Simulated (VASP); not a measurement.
# Bi2Pb3 (Pm-3m) in VASP: relaxation of cell and atoms with PBE

Aim: the relaxation of cell and atoms of Bi2Pb3 with PBE.

All numbers are computed with VASP 6.6.1; they aren't measurements. Logs are shortened: lines on timing, memory, paths and dates and some standing lists are left out, and cuts for length are marked.

### Step 1. The cell of the first run

Symmetry: Pm-3m, No. 221, cubic system. Conventional cell: a = 5.678 Å, b = 5.678 Å, c = 5.678 Å, α = 90.00°, β = 90.00°, γ = 90.00°. Within 3.7 Å of Bi (site symmetry m-3m) lie 6 Pb at 2.84 Å. Within 5.3 Å of Bi (site symmetry m-3m) lie 12 Pb at 4.02 Å and 8 Bi at 4.92 Å. Pb (site symmetry 4/mmm) has 2 Bi at 2.84 Å within 3.7 Å.

The cell was generated, and may not be a known phase.

### Step 2. Relaxation of cell and atoms, PBE

The input, INCAR:

```
  PREC = Accurate
  ENCUT = 500
  EDIFF = 1E-7
  ISMEAR = 0
  SIGMA = 0.2
  LREAL = False
  LASPH = True
  NELM = 120
  ALGO = Normal
  ISIF = 3
  LWAVE = False
  LCHARG = False
  GGA = PE
  IBRION = 2
  NSW = 36
  EDIFFG = -0.08
  GGA_COMPAT = False
  NELMIN = 4
```

The input, KPOINTS:

```
Automatic mesh
0
Gamma
  3 3 3
```

The input, POSCAR:

```
Bi2Pb3
1.0
    5.6782886200      0.0000000000      0.0000000000
    0.0000000000      5.6782886200      0.0000000000
    0.0000000000      0.0000000000      5.6782886200
Bi Pb
2 3
Direct
    0.5000000000      0.5000000000      0.5000000000
    0.0000000000      0.0000000000      0.0000000000
    0.0000000000      0.5000000000      0.5000000000
    0.5000000000      0.0000000000      0.5000000000
    0.5000000000      0.5000000000      0.0000000000
```

Potentials or basis: VASP PAW PBE potentials, release 64 (Bi_d, Pb_d).

Command:

```bash
$ cat potpaw_PBE.64/Bi_d/POTCAR potpaw_PBE.64/Pb_d/POTCAR > POTCAR
$ mpirun -np 1 vasp_std > vasp.out
```

OUTCAR:

```text
PREC = Accurate
   ENCUT = 500
   EDIFF = 1E-7
   ISMEAR = 0
   LREAL = False
   LASPH = True
   NELM = 120
   ISIF = 3
   GGA = PE
   IBRION = 2
   NSW = 36
   EDIFFG = -0.08
   NELMIN = 4

 ion  position               nearest neighbor table
   1  0.500  0.500  0.500-   3 2.84   4 2.84   5 2.84   5 2.84   4 2.84   3 2.84
   2  0.000  0.000  0.000-   3 4.02   4 4.02   5 4.02   3 4.02   4 4.02   3 4.02   5 4.02   3 4.02
                             4 4.02   5 4.02   4 4.02   5 4.02
   3  0.000  0.500  0.500-   1 2.84   1 2.84   4 4.02   5 4.02   2 4.02   5 4.02   2 4.02   4 4.02
                             2 4.02   2 4.02   4 4.02   5 4.02   5 4.02   4 4.02
   4  0.500  0.000  0.500-   1 2.84   1 2.84   3 4.02   5 4.02   2 4.02   5 4.02   2 4.02   3 4.02
                             5 4.02   5 4.02   2 4.02   3 4.02   2 4.02   3 4.02
   5  0.500  0.500  0.000-   1 2.84   1 2.84   3 4.02   4 4.02   2 4.02   3 4.02   4 4.02   2 4.02
                             4 4.02   4 4.02   2 4.02   3 4.02   3 4.02   2 4.02

  LATTYP: Found a simple cubic cell.
 ALAT       =     5.6782886200

  Lattice vectors:

 A1 = (   5.6782886200,   0.0000000000,   0.0000000000)
 A2 = (   0.0000000000,   5.6782886200,   0.0000000000)
 A3 = (   0.0000000000,   0.0000000000,   5.6782886200)

Analysis of symmetry for initial positions (statically):
=====================================================================
 Subroutine PRICEL returns:
 Original cell was already a primitive cell.

 Routine SETGRP: Setting up the symmetry group for a
 simple cubic supercell.

 Subroutine GETGRP returns: Found 48 space group operations
 (whereof 48 operations were pure point group operations)
 out of a pool of 48 trial point group operations.

The static configuration has the point symmetry O_h .

Analysis of symmetry for dynamics (positions and initial velocities):
=====================================================================
 Subroutine PRICEL returns:
 Original cell was already a primitive cell.

 Routine SETGRP: Setting up the symmetry group for a
 simple cubic supercell.

 Subroutine GETGRP returns: Found 48 space group operations
 (whereof 48 operations were pure point group operations)
 out of a pool of 48 trial point group operations.

The dynamic configuration has the point symmetry O_h .

 Subroutine INISYM returns: Found 48 space group operations
 (whereof 48 operations are pure point group operations),
 and found     1 'primitive' translations

----------------------------------------------------------------------------------------

                                     Primitive cell

  volume of cell :     183.0848

  direct lattice vectors                    reciprocal lattice vectors
     5.678288620  0.000000000  0.000000000     0.176109400  0.000000000  0.000000000
     0.000000000  5.678288620  0.000000000     0.000000000  0.176109400  0.000000000
     0.000000000  0.000000000  5.678288620     0.000000000  0.000000000  0.176109400

  length of vectors
     5.678288620  5.678288620  5.678288620     0.176109400  0.176109400  0.176109400

  position of ions in fractional coordinates (direct lattice)
     0.500000000  0.500000000  0.500000000
     0.000000000  0.000000000  0.000000000
     0.000000000  0.500000000  0.500000000
     0.500000000  0.000000000  0.500000000
     0.500000000  0.500000000  0.000000000

  ion indices of the primitive-cell ions
   primitive index   ion index
                 1           1
                 2           2
                 3           3
                 4           4
                 5           5

----------------------------------------------------------------------------------------

 KPOINTS: Automatic mesh

Automatic generation of k-mesh.
 Grid dimensions read from file:
 generate k-points for:    3    3    3

 Generating k-lattice:

  Cartesian coordinates                     Fractional coordinates (reciprocal lattice)
     0.058703133  0.000000000  0.000000000     0.333333333  0.000000000  0.000000000
     0.000000000  0.058703133  0.000000000     0.000000000  0.333333333  0.000000000
     0.000000000  0.000000000  0.058703133     0.000000000  0.000000000  0.333333333

  Length of vectors
     0.058703133  0.058703133  0.058703133

  Shift w.r.t. Gamma in fractional coordinates (k-lattice)
     0.000000000  0.000000000  0.000000000

 Subroutine IBZKPT returns following result:
 ===========================================

 Found      4 irreducible k-points:

 Following reciprocal coordinates:
            Coordinates               Weight
  0.000000  0.000000  0.000000      1.000000
  0.333333  0.000000  0.000000      6.000000
  0.333333  0.333333  0.000000     12.000000
  0.333333  0.333333  0.333333      8.000000
   k-points           NKPTS =      4   k-points in BZ     NKDIM =      4   number of bands    NBANDS=     43
   number of dos      NEDOS =    301   number of ions     NIONS =      5
   total plane-waves  NPLWV =  74088
   dimension x,y,z NGX =    42 NGY =   42 NGZ =   42
   dimension x,y,z NGXF=    84 NGYF=   84 NGZF=   84
   ions per type =               2   3
   NGX,Y,Z   is equivalent  to a cutoff of  12.30, 12.30, 12.30 a.u.
   NGXF,Y,Z  is equivalent  to a cutoff of  24.59, 24.59, 24.59 a.u.
 SYSTEM =  unknown system
   PREC   = accura    normal or accurate (medium, high low for compatibility)
   ISTART =      0    job   : 0-new  1-cont  2-samecut
   ICHARG =      2    charge: 1-file 2-atom 10-const
   ISPIN  =      1    spin polarized calculation?
   LNONCOLLINEAR =      F non collinear calculations
   LSORBIT =      F    spin-orbit coupling
   LASPH  =      T    aspherical Exc in radial PAW
   ENCUT  =  500.0 eV  36.75 Ry    6.06 a.u.  10.35 10.35 10.35*2*pi/ulx,y,z
   NELM   =    120;   NELMIN=  4; NELMDL= -5     # of ELM steps
   EDIFF  = 0.1E-06   stopping-criterion for ELM
   LREAL  =      F    real-space projection
   EDIFFG = -.8E-01   stopping-criterion for IOM
   NSW    =     36    number of steps for IOM
   IBRION =      2    ionic relax: 0-MD 1-quasi-New 2-CG
   NFREE  =      1    steps in history (QN), initial steepest desc. (CG)
   ISIF   =      3    stress and relaxation
   ISYM   =      2    0-nonsym 1-usesym 2-fastsym
   POTIM  = 0.5000    time-step for ionic-motion
   TEBEG  =    0.0;   TEEND  =   0.0 temperature during run
   PSTRESS=    0.0 pullay stress
   NELECT =      72.0000    total number of electrons
   NUPDOWN=      -1.0000    fix difference up-down
   EMIN   =  10.00;   EMAX   =-10.00  energy-range for DOS
   EFERMI =   0.00;   METHOD = LEGACY
   ISMEAR =     0;   SIGMA  =   0.20  broadening in eV -4-tet -1-fermi 0-gaus
   EFERMI_NEDOS =   21; number of points for ismear=-14 and -15
   IALGO  =     38    algorithm
   IMIX   =      4    mixing-type and parameters
     AMIX     =   0.40;   BMIX     =  1.00
     AMIX_MAG =   1.60;   BMIX_MAG =  1.00
  volume/ion in A,a.u.               =      36.62       247.10
  Fermi-wavevector in a.u.,A,eV,Ry     =   1.199411  2.266559 19.573176  1.438588
  Thomas-Fermi vector in A             =   2.335275
   LORBIT       =      0    0 simple, 1 ext, 2 COOP (PROOUT), +10 PAW based schemes
   GGA     = PE    functional components
   LHFCALC =     F    Hartree Fock is set to
   AEXX    =    0.0000 exact exchange contribution
   IVDW    =     0    specifies the selected vdW correction
   LEPSILON=     F    determine dielectric tensor
   LRPA    =     F    only Hartree local field effects (RPA)
 conjugate gradient relaxation of ions
 non-spin polarized calculation
 Gauss-broadening in eV      SIGMA  =   0.20
  energy-cutoff  :      500.00
  volume of cell :      183.08
 maximum number of plane-waves:      4697
 NGX is ok and might be reduce to    42

--------------------------------------- Ionic step        1  -------------------------------------------

 number of electron      72.0000022 magnetization

 Free energy of the ion-electron system (eV)
  ---------------------------------------------------
  ext. energy  EPLUGINS =         0.00000000
  ---------------------------------------------------
  free energy    TOTEN  =       -14.74137458 eV

  energy without entropy =      -14.68511512  energy(sigma->0) =      -14.71324485

 E-fermi :   5.3765     XC(G=0):  -9.2170

 val. band max:        5.3737395195   @ k =   0.3333   0.3333   0.0000
 cond. band min:       5.7274282939   @ k =   0.3333   0.0000   0.0000
 fundamental gap:      0.3536887744
 Fermi energy:         5.3765081643

 k-point     1 :       0.0000    0.0000    0.0000
  band No.  band energies     occupation
      1     -17.1559      2.00000
      2     -17.1559      2.00000
      3     -17.0145      2.00000
      4     -17.0145      2.00000
      5     -17.0145      2.00000
      6     -17.0142      2.00000
[... 234 lines left out ...]
 POSITION                                       TOTAL-FORCE (eV/Angst)
 -----------------------------------------------------------------------------------
      3.08128      3.08128      3.08128         0.000000     -0.000000      0.000000
      0.00000      0.00000      0.00000         0.000000      0.000000      0.000000
     -0.00000      3.08128      3.08128         0.000000     -0.000000      0.000000
      3.08128     -0.00000      3.08128        -0.000000     -0.000000      0.000000
      3.08128      3.08128      0.00000         0.000000      0.000000      0.000000
 -----------------------------------------------------------------------------------
    total drift:                                0.000000     -0.000000     -0.000000

  FREE ENERGIE OF THE ION-ELECTRON SYSTEM (eV)
  ---------------------------------------------------
  free  energy   TOTEN  =       -15.4941178198 eV

  energy  without entropy=      -15.4237321463  energy(sigma->0) =      -15.45892498

--------------------------------------- Ionic step        3  -------------------------------------------

 number of electron      72.0000016 magnetization

 Free energy of the ion-electron system (eV)
  ---------------------------------------------------
  ext. energy  EPLUGINS =         0.00000000
  ---------------------------------------------------
  free energy    TOTEN  =       -15.53835109 eV

  energy without entropy =      -15.47221604  energy(sigma->0) =      -15.50528356

 E-fermi :   3.6726     XC(G=0):  -8.3884

 val. band max:        3.3123094963   @ k =   0.3333   0.3333   0.0000
 cond. band min:       3.6960453457   @ k =   0.3333   0.3333   0.0000
 fundamental gap:      0.3837358494
 Fermi energy:         3.6726361473

 k-point     1 :       0.0000    0.0000    0.0000
  band No.  band energies     occupation
      1     -18.6513      2.00000
      2     -18.6513      2.00000
      3     -18.6507      2.00000
      4     -18.6507      2.00000
      5     -18.6507      2.00000
      6     -18.4595      2.00000
[... 186 lines left out ...]
 VOLUME and BASIS-vectors are now :
 -----------------------------------------------------------------------------
  energy-cutoff  :      500.00
  volume of cell :      221.90
      direct lattice vectors                 reciprocal lattice vectors
     6.054175938 -0.000000000  0.000000000     0.165175246  0.000000000  0.000000000
    -0.000000000  6.054175938  0.000000000     0.000000000  0.165175246  0.000000000
    -0.000000000 -0.000000000  6.054175938    -0.000000000 -0.000000000  0.165175246

 POSITION                                       TOTAL-FORCE (eV/Angst)
 -----------------------------------------------------------------------------------
      3.02709      3.02709      3.02709         0.000000     -0.000000      0.000000
      0.00000      0.00000      0.00000         0.000000      0.000000      0.000000
     -0.00000      3.02709      3.02709         0.000000     -0.000000      0.000000
      3.02709     -0.00000      3.02709        -0.000000     -0.000000      0.000000
      3.02709      3.02709      0.00000         0.000000      0.000000      0.000000
 -----------------------------------------------------------------------------------
    total drift:                                0.000000     -0.000000     -0.000000

  FREE ENERGIE OF THE ION-ELECTRON SYSTEM (eV)
  ---------------------------------------------------
  free  energy   TOTEN  =       -15.5383510850 eV

  energy  without entropy=      -15.4722160390  energy(sigma->0) =      -15.50528356

 reached required accuracy - stopping structural energy minimisation
```

It took 2.2 min on 1 thread of Intel Xeon 8481C, shared host; peak memory 0.27 GiB.

What came out:

```
Free energy                           : -15.5384 eV
Relaxed volume                        : 44.38 Å³/atom
Relaxed cell                          : a = 6.054 Å, b = 6.054 Å, c = 6.054 Å, α = 90.00°, β = 90.00°, γ = 90.00°
Space group after relaxing (to 0.1 Å) : Pm-3m (No. 221)
Energy gained by relaxing             : 159.4 meV/atom
Ionic steps                           : 3
Pressure after relaxing               : 0.1 GPa
Band gap on the k mesh                : zero (bands 36 and 37 overlap by 0.13 eV)
```

Step by step:
| step | energy change (eV) | largest force (eV/Å) | pressure (GPa) | volume (Å³) |
| --- | --- | --- | --- | --- |
| 1 | 0.0000 | 0.0000 | 7.74 | 183.08 |
| 2 | -0.7527 | 0.0000 | -1.18 | 234.04 |
| 3 | -0.7970 | 0.0000 | 0.07 | 221.90 |

Final structure:
```cif
data_structure
_symmetry_space_group_name_H-M 'P 1'
_symmetry_Int_Tables_number 1
_cell_length_a 6.0542
_cell_length_b 6.0542
_cell_length_c 6.0542
_cell_angle_alpha 90.000
_cell_angle_beta 90.000
_cell_angle_gamma 90.000
_cell_volume 221.90
loop_
_atom_site_label
_atom_site_type_symbol
_atom_site_fract_x
_atom_site_fract_y
_atom_site_fract_z
_atom_site_occupancy
Bi1 Bi 0.50000 0.50000 0.50000 1
Bi2 Bi 0.00000 0.00000 0.00000 1
Pb1 Pb 0.00000 0.50000 0.50000 1
Pb2 Pb 0.50000 0.00000 0.50000 1
Pb3 Pb 0.50000 0.50000 0.00000 1
```

Caveat: the k points lie up to 0.35 Å⁻¹ apart in the final cell; the volume moved by over 15 % at a fixed basis, so the end points are rough; spin-orbit coupling is left out, which moves the levels of the heavy elements.

The gap in the log of VASP goes by the Fermi energy; the results here count the filled bands.